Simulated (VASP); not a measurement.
# BaF2 (Fm-3m) in VASP: further runs

BaF2 is run at these levels: PBE; tasks: single point, relaxation of cell and atoms.

Everything below comes from runs of VASP 6.6.1. Logs are shortened: lines on timing, memory, paths and dates and some standing lists are left out, and cuts for length are marked.

## (1) The cell of the first run

The structure is cubic, space group Fm-3m (No. 225). The conventional cell has a = 6.248 Å, b = 6.248 Å, c = 6.248 Å, α = 90.00°, β = 90.00°, γ = 90.00°. Ba (site symmetry m-3m) has 8 F at 2.71 Å within 3.6 Å. Within 3.6 Å of F (site symmetry -43m) lie 4 Ba at 2.71 Å and 6 F at 3.12 Å.

## (2) Single point, PBE

INCAR reads:

```
ALGO = Normal ; EDIFF = 1E-6
ENCUT = 600 ; GGA = PE
GGA_COMPAT = F ; ISIF = 2
ISMEAR = -1 ; LASPH = T
LCHARG = F ; LREAL = F
LWAVE = F ; NBANDS = 19
NELM = 120 ; PREC = Accurate
SIGMA = 0.05
```

KPOINTS reads:

```
k-points
0
Gamma
  8 8 8
```

POSCAR reads:

```
BaF2
1.0
    0.0000000000      3.1238236020      3.1238236020
    3.1238236020      0.0000000000      3.1238236020
    3.1238236020      3.1238236020      0.0000000000
Ba F
1 2
Direct
    0.0000000000      0.0000000000      0.0000000000
    0.7500000000      0.7500000000      0.7500000000
    0.2500000000      0.2500000000      0.2500000000
```

Potentials or basis: VASP PAW PBE potentials, release 64 (Ba_sv, F).

Launch:

```console
> cat potpaw_PBE.64/Ba_sv/POTCAR potpaw_PBE.64/F/POTCAR > POTCAR
> mpirun -np 1 vasp_std > vasp.out
```

OUTCAR:

```text
EDIFF = 1E-6
   ENCUT = 600
   GGA = PE
   ISIF = 2
   ISMEAR = -1
   LASPH = T
   LREAL = F
   NELM = 120
   PREC = Accurate

 ion  position               nearest neighbor table
   1  0.000  0.000  0.000-   2 2.71   2 2.71   2 2.71   2 2.71   3 2.71   3 2.71   3 2.71   3 2.71

   2  0.750  0.750  0.750-   1 2.71   1 2.71   1 2.71   1 2.71
   3  0.250  0.250  0.250-   1 2.71   1 2.71   1 2.71   1 2.71

  LATTYP: Found a face centered cubic cell.
 ALAT       =     6.2476472040

  Lattice vectors:

 A1 = (   0.0000000000,   3.1238236020,   3.1238236020)
 A2 = (   3.1238236020,   0.0000000000,   3.1238236020)
 A3 = (   3.1238236020,   3.1238236020,   0.0000000000)

Analysis of symmetry for initial positions (statically):
=====================================================================
 Subroutine PRICEL returns:
 Original cell was already a primitive cell.

 Routine SETGRP: Setting up the symmetry group for a
 face centered cubic supercell.

 Subroutine GETGRP returns: Found 48 space group operations
 (whereof 48 operations were pure point group operations)
 out of a pool of 48 trial point group operations.

The static configuration has the point symmetry O_h .

Analysis of symmetry for dynamics (positions and initial velocities):
=====================================================================
 Subroutine PRICEL returns:
 Original cell was already a primitive cell.

 Routine SETGRP: Setting up the symmetry group for a
 face centered cubic supercell.

 Subroutine GETGRP returns: Found 48 space group operations
 (whereof 48 operations were pure point group operations)
 out of a pool of 48 trial point group operations.

The dynamic configuration has the point symmetry O_h .

 Subroutine INISYM returns: Found 48 space group operations
 (whereof 48 operations are pure point group operations),
 and found     1 'primitive' translations

----------------------------------------------------------------------------------------

                                     Primitive cell

  volume of cell :      60.9663

  direct lattice vectors                    reciprocal lattice vectors
     0.000000000  3.123823602  3.123823602    -0.160060254  0.160060254  0.160060254
[... 76 lines left out ...]
   NGX,Y,Z   is equivalent  to a cutoff of  13.55, 13.55, 13.55 a.u.
   NGXF,Y,Z  is equivalent  to a cutoff of  27.09, 27.09, 27.09 a.u.
 SYSTEM =  unknown system
   PREC   = accura    normal or accurate (medium, high low for compatibility)
   ISTART =      0    job   : 0-new  1-cont  2-samecut
   ICHARG =      2    charge: 1-file 2-atom 10-const
   ISPIN  =      1    spin polarized calculation?
   LNONCOLLINEAR =      F non collinear calculations
   LSORBIT =      F    spin-orbit coupling
   LASPH  =      T    aspherical Exc in radial PAW
   ENCUT  =  600.0 eV  44.10 Ry    6.64 a.u.   8.82  8.82  8.82*2*pi/ulx,y,z
   NELM   =    120;   NELMIN=  2; NELMDL= -5     # of ELM steps
   EDIFF  = 0.1E-05   stopping-criterion for ELM
   LREAL  =      F    real-space projection
   EDIFFG = 0.1E-04   stopping-criterion for IOM
   NSW    =      0    number of steps for IOM
   IBRION =     -1    ionic relax: 0-MD 1-quasi-New 2-CG
   NFREE  =      0    steps in history (QN), initial steepest desc. (CG)
   ISIF   =      2    stress and relaxation
   ISYM   =      2    0-nonsym 1-usesym 2-fastsym
   POTIM  = 0.5000    time-step for ionic-motion
   TEBEG  =    0.0;   TEEND  =   0.0 temperature during run
   PSTRESS=    0.0 pullay stress
   NELECT =      24.0000    total number of electrons
   NUPDOWN=      -1.0000    fix difference up-down
   EMIN   =  10.00;   EMAX   =-10.00  energy-range for DOS
   EFERMI =   0.00;   METHOD = LEGACY
   ISMEAR =    -1;   SIGMA  =   0.05  broadening in eV -4-tet -1-fermi 0-gaus
   EFERMI_NEDOS =   21; number of points for ismear=-14 and -15
   IALGO  =     38    algorithm
   IMIX   =      4    mixing-type and parameters
     AMIX     =   0.40;   BMIX     =  1.00
     AMIX_MAG =   1.60;   BMIX_MAG =  1.00
  volume/ion in A,a.u.               =      20.32       137.14
  Fermi-wavevector in a.u.,A,eV,Ry     =   1.199818  2.267327 19.586450  1.439563
  Thomas-Fermi vector in A             =   2.335671
   LORBIT       =      0    0 simple, 1 ext, 2 COOP (PROOUT), +10 PAW based schemes
   GGA     = PE    functional components
   LHFCALC =     F    Hartree Fock is set to
   AEXX    =    0.0000 exact exchange contribution
   IVDW    =     0    specifies the selected vdW correction
   LEPSILON=     F    determine dielectric tensor
   LRPA    =     F    only Hartree local field effects (RPA)
 non-spin polarized calculation
  energy-cutoff  :      600.00
  volume of cell :       60.97
 maximum number of plane-waves:      2085
   NGX = 17   NGY = 17   NGZ = 17

 number of electron      24.0000013 magnetization

 Free energy of the ion-electron system (eV)
  ---------------------------------------------------
  ext. energy  EPLUGINS =         0.00000000
  ---------------------------------------------------
  free energy    TOTEN  =       -17.12869430 eV

  energy without entropy =      -17.12869430  energy(sigma->0) =      -17.12869430

 E-fermi :  -1.0077     XC(G=0):  -8.5962

 val. band max:       -2.1650157199   @ k =  -0.2500   0.2500   0.0000
 cond. band min:       4.5001207164   @ k =   0.0000   0.0000   0.0000
 fundamental gap:      6.6651364362
 Fermi energy:        -1.0076856210

 k-point     1 :       0.0000    0.0000    0.0000
  band No.  band energies     occupation
      1     -25.3250      2.00000
      2     -21.0615      2.00000
      3     -21.0413      2.00000
      4     -10.1934      2.00000
      5     -10.1934      2.00000
      6     -10.1934      2.00000
[... 505 lines left out ...]
      6     -10.3184      2.00000
[... 11 lines left out ...]
     18      10.2546      0.00000
     19      11.5048      0.00000

 [... further k-points ...]
[... 5 lines left out ...]
  --------------------------------------------------------------------------------------
  -------------------------------------------------------------------------------------
  Total        0.3289423      0.3289423      0.3289423      0.0000000      0.0000000     -0.0000000
  in kB        8.6445182      8.6445182      8.6445182      0.0000000      0.0000000     -0.0000000
  external PRESSURE =       8.6445182 kB  Pullay stress =       0.0000000 kB

 VOLUME and BASIS-vectors are now :
 -----------------------------------------------------------------------------
  energy-cutoff  :      600.00
  volume of cell :       60.97
      direct lattice vectors                 reciprocal lattice vectors
     0.000000000  3.123823602  3.123823602    -0.160060254  0.160060254  0.160060254
     3.123823602  0.000000000  3.123823602     0.160060254 -0.160060254  0.160060254
     3.123823602  3.123823602  0.000000000     0.160060254  0.160060254 -0.160060254

 POSITION                                       TOTAL-FORCE (eV/Angst)
 -----------------------------------------------------------------------------------
      0.00000      0.00000      0.00000        -0.000000     -0.000000      0.000000
      4.68574      4.68574      4.68574         0.000000      0.000000     -0.000000
      1.56191      1.56191      1.56191        -0.000000     -0.000000      0.000000
 -----------------------------------------------------------------------------------
    total drift:                                0.000000      0.000000      0.000000

  FREE ENERGIE OF THE ION-ELECTRON SYSTEM (eV)
  ---------------------------------------------------
  free  energy   TOTEN  =       -17.1286943048 eV

  energy  without entropy=      -17.1286943047  energy(sigma->0) =      -17.12869430
```

OSZICAR:

```text
N       E                     dE             d eps       ncg     rms          rms(c)
DAV:   1     0.162537540183E+03    0.16254E+03   -0.14020E+04  1102   0.132E+03
DAV:   2    -0.103820973515E+02   -0.17292E+03   -0.16615E+03  1357   0.274E+02
DAV:   3    -0.187681159978E+02   -0.83860E+01   -0.83567E+01  1352   0.622E+01
DAV:   4    -0.189027180292E+02   -0.13460E+00   -0.13437E+00  1364   0.754E+00
DAV:   5    -0.189061467686E+02   -0.34287E-02   -0.34277E-02  1293   0.980E-01    0.846E+00
DAV:   6    -0.171123154062E+02    0.17938E+01   -0.77080E+00  1153   0.210E+01    0.412E+00
DAV:   7    -0.171015253242E+02    0.10790E-01   -0.26668E-01  1208   0.401E+00    0.213E+00
DAV:   8    -0.171191477345E+02   -0.17622E-01   -0.65249E-02  1139   0.275E+00    0.293E-01
DAV:   9    -0.171255451368E+02   -0.63974E-02   -0.10048E-02  1217   0.712E-01    0.140E-01
DAV:  10    -0.171286768895E+02   -0.31318E-02   -0.31960E-03  1175   0.377E-01    0.359E-02
DAV:  11    -0.171286690878E+02    0.78018E-05   -0.12490E-04  1292   0.885E-02    0.183E-02
DAV:  12    -0.171286939140E+02   -0.24826E-04   -0.39133E-05  1147   0.438E-02    0.356E-03
DAV:  13    -0.171286943048E+02   -0.39081E-06   -0.34933E-07  1049   0.481E-03
   1 F= -.17128694E+02 E0= -.17128694E+02  d E =-.698201E-10
```

Run time: 65 s. Hardware: 1 thread of Intel Xeon 8259CL, shared host; peak memory 0.22 GiB.

What came out:

```yaml
Free_energy: -17.1287 eV
Pressure: 0.9 GPa
Band_gap_on_the_k_mesh: 6.67 eV (least direct gap 6.73 eV)
```

Levels at points of the mesh, in eV from the valence-band top:
```csv
k point,band 10,band 11,band 12,band 13,band 14,band 15
"(0.00, 0.00, 0.00)",-0.07,-0.07,-0.07,6.67,9.10,9.10
"(0.50, 0.00, 0.00)",-0.35,-0.17,-0.17,8.97,9.08,9.08
"(0.50, 0.50, 0.00)",-0.33,-0.33,-0.10,7.20,8.88,10.52
```

Caveat: spin-orbit coupling is left out, which moves the levels of the heavy elements.

## (3) Single point, PBE

INCAR reads:

```
  ALGO = Normal
  EDIFF = 1E-6
  ENCUT = 600
  GGA = PE
  GGA_COMPAT = False
  ISIF = 2
  ISMEAR = -1
  LASPH = True
  LCHARG = False
  LREAL = False
  LWAVE = False
  NBANDS = 19
  NELM = 120
  PREC = Accurate
  SIGMA = 0.05
```

KPOINTS is that of step 2.

POSCAR reads:

```
BaF2
1.0
    0.0000000000      3.1238723797      3.1238723797
    3.1238723797      0.0000000000      3.1238723797
    3.1238723797      3.1238723797      0.0000000000
Ba F
1 2
Direct
    0.0000000000      0.0000000000      0.0000000000
    0.7500000000      0.7500000000      0.7500000000
    0.2500000000      0.2500000000      0.2500000000
```

Potentials or basis: VASP PAW PBE potentials, release 64 (Ba_sv, F).

Launch:

```console
> cat potpaw_PBE.64/Ba_sv/POTCAR potpaw_PBE.64/F/POTCAR > POTCAR
> mpirun -np 1 vasp_std > vasp.out
```

Wall time 65 s (1 thread of Intel Xeon 8259CL, shared host); peak memory 0.22 GiB.

Results (log left out):

- Free energy: -17.1287 eV
- Pressure: 0.9 GPa
- Band gap on the k mesh: 6.66 eV (least direct gap 6.73 eV)

Levels at points of the mesh, in eV from the valence-band top:
```tsv
k point	band 8	band 9	band 10	band 11	band 12	band 13	band 14	band 15	band 16	band 17
(0.00, 0.00, 0.00)	-1.42	-1.42	-0.07	-0.07	-0.07	6.66	9.10	9.10	11.20	11.20
(0.50, 0.00, 0.00)	-1.03	-0.64	-0.35	-0.17	-0.17	8.97	9.08	9.08	9.70	11.40
(0.50, 0.50, 0.00)	-0.34	-0.34	-0.33	-0.33	-0.10	7.20	8.88	10.52	11.76	11.76
```

Caveat: spin-orbit coupling is left out, which moves the levels of the heavy elements. A hybrid or GW would open this gap; PBE tends to underestimate it.

## (4) Relaxation of cell and atoms, PBE

This run uses another cell than the first one, of 19.86 Å³/atom.

INCAR reads:

```
PREC = Accurate
ENCUT = 600
EDIFF = 1E-7
ISMEAR = -1
SIGMA = 0.05
LREAL = F
LASPH = T
NELM = 120
ALGO = Normal
ISIF = 3
LWAVE = F
LCHARG = F
GGA = PE
IBRION = 2
NSW = 60
EDIFFG = -0.01
GGA_COMPAT = F
NELMIN = 4
```

KPOINTS reads:

```
Automatic mesh
0
Gamma
  8 8 8
```

POSCAR reads:

```
BaF2
1.0
    0.0000000000      3.1000500000      3.1000500000
    3.1000500000      0.0000000000      3.1000500000
    3.1000500000      3.1000500000      0.0000000000
Ba F
1 2
Direct
    0.0000000000      0.0000000000      0.0000000000
    0.7500000000      0.7500000000      0.7500000000
    0.2500000000      0.2500000000      0.2500000000
```

Launch:

```console
> cat potpaw_PBE.64/Ba_sv/POTCAR potpaw_PBE.64/F/POTCAR > POTCAR
> mpirun -np 1 vasp_std > vasp.out
```

Wall time 2.7 min (1 thread of Intel Xeon 8259CL, shared host); peak memory 0.22 GiB.

It converged, with:

```
Free energy                           : -17.1290 eV
Relaxed volume                        : 20.65 Å³/atom
Relaxed cell                          : a = 4.442 Å, b = 4.442 Å, c = 4.442 Å, α = 60.00°, β = 60.00°, γ = 60.00°
Space group after relaxing (to 0.1 Å) : Fm-3m (No. 225)
Energy gained by relaxing             : 5.4 meV/atom
Ionic steps                           : 3
Pressure after relaxing               : 0.0 GPa
Band gap on the k mesh                : 6.60 eV (least direct gap 6.65 eV)
```

The path:
| step | energy change (eV) | largest force (eV/Å) | pressure (GPa) | volume (Å³) |
| --- | --- | --- | --- | --- |
| 1 | 0.0000 | 0.0000 | 2.28 | 59.58 |
| 2 | -0.0162 | 0.0000 | -0.08 | 62.06 |
| 3 | -0.0162 | 0.0000 | 0.00 | 61.96 |

Final structure:
```yaml
crystal:
  lattice:
    - [0.00000, 3.14062, 3.14062]
    - [3.14062, 0.00000, 3.14062]
    - [3.14062, 3.14062, 0.00000]
  atoms:
    - { symbol: Ba, position: [0.00000, 0.00000, 0.00000] }
    - { symbol: F, position: [0.75000, 0.75000, 0.75000] }
    - { symbol: F, position: [0.25000, 0.25000, 0.25000] }
```

Levels at points of the mesh, in eV from the valence-band top:
```csv
k point,band 9,band 10,band 11,band 12,band 13,band 14,band 15,band 16
"(0.00, 0.00, 0.00)",-1.38,-0.06,-0.06,-0.06,6.60,9.04,9.04,11.08
"(0.50, 0.00, 0.00)",-0.62,-0.34,-0.17,-0.17,8.87,9.02,9.02,9.63
"(0.50, 0.50, 0.00)",-0.35,-0.31,-0.31,-0.09,7.17,8.80,10.43,11.63
```

Caveat: spin-orbit coupling is left out, which moves the levels of the heavy elements. PBE usually gives volumes a little too large and moduli too small.
